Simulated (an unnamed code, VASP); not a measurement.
# HgTe: VASP beside the unnamed code

Contents of INCAR:

```
PREC     = Accurate       # precision mode
ENCUT    = 520            # plane-wave cutoff, eV
EDIFF    = 1E-6           # SCF threshold, eV
ISMEAR   = 0              # smearing method
SIGMA    = 0.02           # smearing width, eV
LREAL    = F              # projectors in reciprocal space
LASPH    = T              # aspherical terms in the spheres
NELM     = 100            # most SCF steps
ALGO     = Normal         # electronic algorithm
ISIF     = 2              # what is computed and relaxed
LWAVE    = F              # write WAVECAR
LCHARG   = F              # write CHGCAR
GGA      = PS             # functional
NBANDS   = 36             # bands
```

Contents of KPOINTS:

```
Automatic mesh
0
Gamma
  12 12 4
```

Contents of POSCAR:

```
HgTe
1.0
    4.5580418684      0.0000000000      0.0000000000
   -2.2790209342      3.9473800496      0.0000000000
    0.0000000000      0.0000000000     10.0633218026
Hg Te
3 3
Direct
    0.3566021729      0.3566021729      0.0000000000
    0.0000000000      0.6433978271      0.6666666667
    0.6433978271      0.0000000000      0.3333333333
    0.4619450379      0.4619450379      0.5000000000
    0.0000000000      0.5380549621      0.1666666667
    0.5380549621      0.0000000000      0.8333333333
```

Input for the unnamed code:

```yaml
crystal:
  lattice:
    - [4.5580418684, 0.0, 0.0]
    - [-2.2790209342, 3.9473800496, 0.0]
    - [0.0, 0.0, 10.0633218026]
  atoms:
    - { symbol: Hg, position: [0.3566021729, 0.3566021729, 0.0] }
    - { symbol: Hg, position: [0.0, 0.6433978271, 0.6666666667] }
    - { symbol: Hg, position: [0.6433978271, 0.0, 0.3333333333] }
    - { symbol: Te, position: [0.4619450379, 0.4619450379, 0.5] }
    - { symbol: Te, position: [0.0, 0.5380549621, 0.1666666667] }
    - { symbol: Te, position: [0.5380549621, 0.0, 0.8333333333] }
basis:
  ecutwfc: 420
kpoints:
  mp_grid: { grid: [12, 12, 4] }
  band_path: { path: [VBM, CBM], npoints: 2 }
hamiltonian:
  xc: pbesol
scf:
  occupations: { method: gaussian, width: 0.02 }
output:
  forces: true
  stress: true
  eigenvalues: true
checkpoint:
  read: start.run
  write: ck
  compress: false
  write_wavefunctions: false
  write_every: 100000
```

Alike in both runs: task single point; functional PBEsol; k mesh 12 × 12 × 4; occupations gaussian, width 0.02 eV; no spin polarisation.

```csv
,VASP,unnamed code
version,VASP 6.6.1,unnamed code
potentials or method,"VASP PAW PBE potentials, release 64 (Hg, Te), cutoff 520 eV","scalar-relativistic, plane waves, PAW"
valence electrons in the cell,54,108
```

|  | VASP | unnamed code | unnamed code less VASP |
| --- | --- | --- | --- |
| gap on the k mesh at the Fermi level (eV) | 0.31 | 0.33 | +0.015 |
| least direct gap on the mesh (eV) | 0.46 | 0.48 | +0.017 |
| pressure (GPa) | -0.1 | -0.3 | -0.19 |
| traceless stress, the component that is largest in VASP (GPa) | 0.27 | 0.26 | -0.008 |
| rms of the force components (eV/Å) | 0.014 | 0.001 | -0.0134 |

VASP's potentials were made for PBE, not for PBEsol. Atom by atom the forces differ by 0.014 eV/Å (rms over components). VASP's potentials hold 54 valence electrons a cell and the unnamed code's 108, so a difference there can come from the potentials and not from the codes.

Neither program's run includes spin-orbit coupling.

Run times:

- unnamed code: 79 s of wall time on 1 thread of an Intel Xeon 6975P-C (Granite Rapids), started by `dft run input.yaml --threads 1 --pin off --max-ram 2560MiB --backend cpu --events-out ev --progress --plain --runs-dir out`.

Each time is that of a single run on a shared host, so it is rough. A time includes anything else that the run computed. The unnamed code was a development build.
